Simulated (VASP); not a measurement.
Write the native input for VASP 6.6.1 that does the following.

* Task: single point
* Functional: LDA
* Potentials or basis: VASP PAW LDA potentials, release 64 (Si)
* Cutoff: 520 eV
* k mesh: 2 × 2 × 2
* Occupations: fermi-dirac, width 0.05 eV
* Spin: no spin polarisation
* Dipole correction: no
* Further INCAR settings: LREAL = Auto; ALGO = Normal; EDIFF = 1e-06; NBANDS = 48

The structure of Si (a cell with a defect) lies in POSCAR:

```
Si
1.0
    0.0000000000      5.4300000000      5.4300000000
    5.4300000000      0.0000000000      5.4300000000
    5.4300000000      5.4300000000      0.0000000000
Si
17
Direct
   -0.0001433513      0.0003641343     -0.0001376605
    0.1240994058      0.1251875008      0.1244039492
    0.0026092337      0.0041500160      0.4966927160
    0.1242700250      0.1252972810      0.6262355972
    0.0026691193      0.4974365431      0.0032806432
    0.1243523644      0.6267436799      0.1246196981
    0.0030009390      0.4974463514      0.4967878916
    0.1302177439      0.6239376641      0.6231459410
    0.4963734737      0.0040916381      0.0031611387
    0.6262392783      0.1252264446      0.1244550226
    0.4966097093      0.0042044076      0.4967529816
    0.6224043197      0.1325052149      0.6228157805
    0.4966421835      0.4974561471      0.0033738289
    0.6224522389      0.6236311650      0.1315743734
    0.4993058446      0.5014582112      0.5005815660
    0.6230057323      0.6241292760      0.6233445394
    0.7493174399      0.7514460252      0.7506421931
```

One way to write it, as run:

INCAR

```
  PREC = Accurate
  ENCUT = 520
  EDIFF = 1E-6
  ISMEAR = -1
  SIGMA = 0.05
  LREAL = Auto
  LASPH = True
  NELM = 80
  ALGO = Normal
  ISIF = 2
  LWAVE = False
  LCHARG = False
  NBANDS = 48
```

KPOINTS

```
regular mesh
0
Gamma
  2 2 2
```

Potentials or basis: VASP PAW LDA potentials, release 64 (Si).

Launch:

```console
$ cat potpaw_LDA.64/Si/POTCAR > POTCAR
$ mpirun -np 1 vasp_std > vasp.out
```

It gave:

The pressure is 1.7 GPa and the largest force is 0.029 eV/Å. The band gap on the k mesh is zero (bands 34 and 35 overlap by 0.24 eV).

Caveat: the k points lie up to 0.50 Å⁻¹ apart.

It took 91 s on 1 thread of Intel(R) Xeon(R) 6975P-C (Granite Rapids), on a shared host, peak memory 0.37 GiB.
